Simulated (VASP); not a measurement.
Set up this calculation in VASP 6.6.1, as the native input.

| Property | Result |
| --- | --- |
| Task | single point |
| Functional | PBE |
| Potentials or basis | VASP PAW PBE potentials, release 64 (Si, C) |
| Cutoff | 520 eV |
| k mesh | 1 × 1 × 1 |
| Occupations | fermi-dirac, width 0.01 eV |
| Spin | no spin polarisation |
| Dipole correction | no |
| Further INCAR settings | LREAL = Auto; ALGO = Normal; EDIFF = 1e-06; NBANDS = 88 |

The structure of Si16C17 (a cell with a defect) lies in POSCAR:

```
Si16C17
1.0
    6.1879230300      0.0000000600      0.0000000000
   -3.0939615600      5.3588985100      0.0000000000
    0.0000000000      0.0000000000     10.1287833600
Si C
16 17
Direct
    0.3389364170      0.1591870005      0.9459749172
    0.1575423349      0.3293191665      0.4448083091
    0.0092584014     -0.0021476429      0.6921484793
   -0.0019281534     -0.0036772482      0.1928408310
    0.3519764851      0.6709460857      0.9531942442
    0.1534235698      0.8268312943      0.4380917078
   -0.0802581040      0.4820279765      0.6577271685
   -0.0025779536      0.4982007021      0.1956781905
    0.8474120900      0.1738194794      0.9515912877
    0.6447263050      0.3200297520      0.4331179614
    0.4795791153     -0.0193138625      0.6858576942
    0.4995602160     -0.0048426052      0.1951024057
    0.8364332686      0.6623933898      0.9426990055
    0.6619488987      0.8217725997      0.4422192519
    0.4816002888      0.4733961590      0.6893320502
    0.4943008997      0.4905739427      0.1937080625
    0.3365439865      0.1443932887      0.7576475602
    0.1606810481      0.3286475732      0.2535137646
   -0.0033962174     -0.0015428543      0.5057276692
    0.0037523309     -0.0040067936      0.0039438103
    0.3787162560      0.6731767677      0.7716554617
    0.1664527820      0.8340355731      0.2528746947
   -0.0277227275      0.4897487789      0.4806529893
    0.0111741060      0.5078920592      0.0080504239
    0.9204672992      0.2166493623      0.7695168040
    0.6575649873      0.3234440729      0.2495773589
    0.4852164538     -0.0197869075      0.5010334232
    0.5135077105      0.0024419140      0.0088758933
    0.8232501393      0.6645617460      0.7493184255
    0.6649352885      0.8251212356      0.2538673115
    0.4917850866      0.4910259012      0.5012855759
    0.5038031677      0.4912272484      0.0074133287
    0.1586409244      0.4376753891      0.7226176866
```

The input as run:

INCAR

```
SYSTEM = Si16C17
PREC     = Accurate       ! precision mode
ENCUT    = 520            ! plane-wave cutoff, eV
EDIFF    = 1E-6           ! SCF threshold, eV
ISMEAR   = -1             ! smearing method
SIGMA    = 0.01           ! smearing width, eV
LREAL    = Auto         
LASPH    = .TRUE.         ! aspherical terms in the spheres
NELM     = 120            ! most SCF steps
ALGO     = Normal         ! electronic algorithm
ISIF     = 2              ! what is computed and relaxed
LWAVE    = .FALSE.        ! write WAVECAR
LCHARG   = .FALSE.        ! write CHGCAR
GGA      = PE             ! functional
NBANDS   = 88             ! bands
GGA_COMPAT= .FALSE.
```

KPOINTS

```
Automatic mesh
0
G
  1 1 1
  0 0 0
```

Potentials or basis: VASP PAW PBE potentials, release 64 (Si, C).

The run is started by

```sh
$ cat potpaw_PBE.64/Si/POTCAR potpaw_PBE.64/C/POTCAR > POTCAR
$ mpirun -np 1 vasp_gam > vasp.out
```

It gave:

```json
{
  "Pressure": "9.6 GPa",
  "Largest force": "0.024 eV/Å",
  "Band gap on the k mesh": "0.85 eV"
}
```

Caveat: the k points lie up to 1.17 Å⁻¹ apart, too coarse for converged energies, forces and pressures.

It took 100 s on 1 thread of Intel Xeon 8481C, on a shared host, peak memory 0.4 GiB.
